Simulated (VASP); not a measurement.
# CO (Cmcm) in VASP: notebook, part 2 of 2

VASP 6.6.1. Earlier steps stand in the parts before.

## (3) Single point, PBE

This run uses another cell than the first one, of 30.65 Å³/atom.

The input, INCAR:

```
PREC = Accurate ; ENCUT = 600
EDIFF = 1E-6 ; ISMEAR = 0
SIGMA = 0.1 ; LREAL = F
LASPH = T ; NELM = 120
ALGO = Normal ; ISIF = 2
LWAVE = F ; LCHARG = T
GGA = PE ; LELF = T
LVHAR = T ; NBANDS = 18
GGA_COMPAT = F
```

The input, KPOINTS:

```
regular mesh
0
Gamma
  6 6 6
```

The input, POSCAR:

```
CO
1.0
    2.0512271538     -5.7185095927      0.0000000000
    2.0512271538      5.7185095927      0.0000000000
    0.0000000000      0.0000000000      5.2267333533
C O
2 2
Direct
    0.4005619359      0.5994380641      0.7500000000
    0.5994380641      0.4005619359      0.2500000000
    0.3012894691      0.6987105309      0.7500000000
    0.6987105309      0.3012894691      0.2500000000
```

Potentials or basis: VASP PAW PBE potentials, release 64 (C, O).

On the command line:

```console
cat potpaw_PBE.64/C/POTCAR potpaw_PBE.64/O/POTCAR > POTCAR
mpirun -np 1 vasp_std > vasp.out
```

Wall time 3.5 min (1 thread of Oxide Virtual Turin-like, shared host); peak memory 0.33 GiB.

The run converged. Its results:

* Free energy: -29.6266 eV
* Pressure: 0.8 GPa
* Largest force: 0.919 eV/Å
* Band gap on the k mesh: 5.68 eV

Forces in eV/Å, atoms in the order of the input:
```
C    0.000 -0.918  0.000
C    0.000  0.918  0.000
O    0.000  0.919  0.000
O    0.000 -0.919  0.000
```

Stress tensor (GPa, compression positive):
```
-0.11  0.00  0.00
 0.00  2.60  0.00
 0.00  0.00  0.03
```

Levels at points of the mesh, in eV from the valence-band top:
```tsv
k point	band 7	band 8	band 9	band 10	band 11	band 12	band 13	band 14
(0.00, 0.00, 0.00)	-3.14	-3.10	-1.18	-0.08	6.02	6.65	6.98	7.11
(0.50, 0.00, 0.00)	-3.29	-3.23	-0.87	0.00	5.68	6.16	6.47	7.15
(0.50, 0.50, 0.00)	-3.17	-3.12	-0.99	-0.20	5.99	6.67	7.01	7.11
(0.00, 0.00, 0.50)	-3.20	-3.20	-0.63	-0.63	6.42	6.42	6.81	6.81
(0.50, 0.00, 0.50)	-3.18	-3.18	-0.45	-0.45	6.09	6.09	6.59	6.59
(0.50, 0.50, 0.50)	-3.20	-3.20	-0.62	-0.62	6.40	6.40	6.85	6.85
```

Caveat: this functional lacks dispersion, which holds the molecules together, so the pressure and a relaxed volume are unreliable. A k mesh can miss the band edges.

## (4) Single point, PBE

This run uses another cell than the first one, of 33.65 Å³/atom.

The input, INCAR:

```
PREC     = Accurate       # precision mode
ENCUT    = 600            # plane-wave cutoff, eV
EDIFF    = 1E-6           # SCF threshold, eV
ISMEAR   = 0              # smearing method
SIGMA    = 0.02           # smearing width, eV
LREAL    = False          # projectors in reciprocal space
LASPH    = True           # aspherical terms in the spheres
NELM     = 120            # most SCF steps
ALGO     = Normal         # electronic algorithm
ISIF     = 2              # what is computed and relaxed
LWAVE    = False          # write WAVECAR
LCHARG   = False          # write CHGCAR
GGA      = PE             # functional
NBANDS   = 18             # bands
GGA_COMPAT= False
```

KPOINTS is that of step 3.

The input, POSCAR:

```
CO
1.0
    2.0766397315     -5.7885246296      0.0000000000
    2.0766397315      5.7885246296      0.0000000000
    0.0000000000      0.0000000000      5.5986593449
C O
2 2
Direct
    0.4039023827      0.5960976173      0.7500000000
    0.5960976173      0.4039023827      0.2500000000
    0.3058242879      0.6941757121      0.7500000000
    0.6941757121      0.3058242879      0.2500000000
```

On the command line:

```console
cat potpaw_PBE.64/C/POTCAR potpaw_PBE.64/O/POTCAR > POTCAR
mpirun -np 1 vasp_std > vasp.out
```

Run time: 5.2 min. Hardware: 1 thread of Oxide Virtual Turin-like, shared host; peak memory 0.37 GiB.

Results (log left out):

* Free energy: -29.6330 eV
* Pressure: 0.7 GPa
* Largest force: 0.904 eV/Å
* Band gap on the k mesh: 5.85 eV

Forces in eV/Å, atoms in the order of the input:
```
C    0.000 -0.903  0.000
C    0.000  0.903  0.000
O    0.000  0.904  0.000
O    0.000 -0.904  0.000
```

Stress tensor (GPa, compression positive):
```
-0.15  0.00  0.00
 0.00  2.25  0.00
 0.00  0.00 -0.11
```

Levels at points of the mesh, in eV from the valence-band top:
| k point | band 6 | band 7 | band 8 | band 9 | band 10 | band 11 | band 12 | band 13 | band 14 | band 15 |
| --- | --- | --- | --- | --- | --- | --- | --- | --- | --- | --- |
| (0.00, 0.00, 0.00) | -3.15 | -3.07 | -3.05 | -0.97 | -0.09 | 6.09 | 6.76 | 7.03 | 7.16 | 8.40 |
| (0.50, 0.00, 0.00) | -3.27 | -3.20 | -3.14 | -0.70 | 0.00 | 5.85 | 6.23 | 6.54 | 7.20 | 9.88 |
| (0.50, 0.50, 0.00) | -3.16 | -3.11 | -3.06 | -0.82 | -0.17 | 6.05 | 6.78 | 7.06 | 7.15 | 8.19 |
| (0.00, 0.00, 0.50) | -3.21 | -3.11 | -3.11 | -0.53 | -0.53 | 6.53 | 6.53 | 6.89 | 6.89 | 9.45 |
| (0.50, 0.00, 0.50) | -3.35 | -3.12 | -3.12 | -0.36 | -0.36 | 6.20 | 6.20 | 6.68 | 6.68 | 10.60 |
| (0.50, 0.50, 0.50) | -3.19 | -3.11 | -3.11 | -0.52 | -0.52 | 6.50 | 6.50 | 6.92 | 6.92 | 9.38 |

Caveat: this functional lacks dispersion, which holds the molecules together, so the pressure and a relaxed volume are unreliable. A k mesh can miss the band edges.

## (5) Summary

```csv
cell,smearing,gap on the mesh (eV),pressure (GPa),largest force (eV/Å)
"a = 4.756, b = 4.756, c = 3.361 Å, angles 90.0, 90.0, 138.4°, 4 atoms, atomic positions A",gaussian 0.1 eV,none,-23.6,2.75
"a = 6.075, b = 6.075, c = 5.227 Å, angles 90.0, 90.0, 140.5°, 4 atoms, atomic positions B",gaussian 0.1 eV,5.68,0.8,0.92
"a = 6.150, b = 6.150, c = 5.599 Å, angles 90.0, 90.0, 140.5°, 4 atoms, atomic positions C",gaussian 0.02 eV,5.85,0.7,0.90
```

Alike in all rows: task single point; level PBE; potentials or basis VASP PAW PBE potentials, release 64 (C, O); no spin polarisation; k mesh 6 × 6 × 6; cutoff (eV) 600.

Caveats: this functional lacks dispersion, which holds the molecules together, so the pressure and a relaxed volume are unreliable (at least some runs); the stress differs along the axes, from -30 to -19 GPa (at least some runs); forces of over 1 eV/Å act on the atoms, so gaps and moduli don't describe the material at rest (at least some runs).

Absolute energies hang on the potentials; compare differences alone.
